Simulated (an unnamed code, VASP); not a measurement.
# Hf2Ge3: VASP beside the unnamed code

```
Hf Ge
1.0
     4.76862    0.00000    0.00000
    -2.38431    4.12974    0.00000
     0.00000    0.00000    5.40245
Hf Ge
2 3
Direct
  0.33333 0.66667 0.77431
  0.66667 0.33333 0.22569
  0.33333 0.66667 0.27950
  0.66667 0.33333 0.72050
  0.00000 0.00000 0.00000
```

Alike in both runs: functional PBE; k mesh 4 × 4 × 3; occupations gaussian, width 0.2 eV; no spin polarisation.

The unnamed code relaxed the structure, and its values are those at the end. VASP's run is a single point on that final structure, the one shown.

```csv
,VASP,unnamed code
version,VASP 6.6.1,unnamed code
potentials or method,"VASP PAW PBE potentials, release 64 (Hf_pv, Ge_d)","scalar-relativistic, plane waves, PAW"
plane-wave cutoff (eV),500,420
valence electrons in the cell,62,94
```

The unnamed code gave:

- gap on the k mesh at the Fermi level (eV): none
- pressure (GPa): -0.5
- rms of the force components (eV/Å): 0.020

Task: Which values does VASP return?

Result: gap on the k mesh at the Fermi level (eV): none; pressure (GPa): -0.8; rms of the force components (eV/Å): 0.022.

A gap of «none» marks a metal or a gap that the smearing closes. The functional is the same, so the differences come from potentials, cutoffs and numerics. VASP's potentials hold 62 valence electrons a cell and the unnamed code's 94, so a difference there can come from the potentials and not from the codes.

The k mesh is coarse, so the values compare programs but aren't converged. Spin-orbit coupling is off throughout.

Run times:

- unnamed code: 24 s of wall time on 1 thread of an Intel Xeon 6975P-C (Granite Rapids), started by `dft run input.yaml --threads 1 --pin off --max-ram 2560MiB --backend cpu --events-out ev --progress --plain --runs-dir out`.

Each time is that of a single run on a shared host, so it is rough. The unnamed code's time covers its whole relaxation, of 11 steps. The unnamed code was a development build. These times show the scale of the cost.
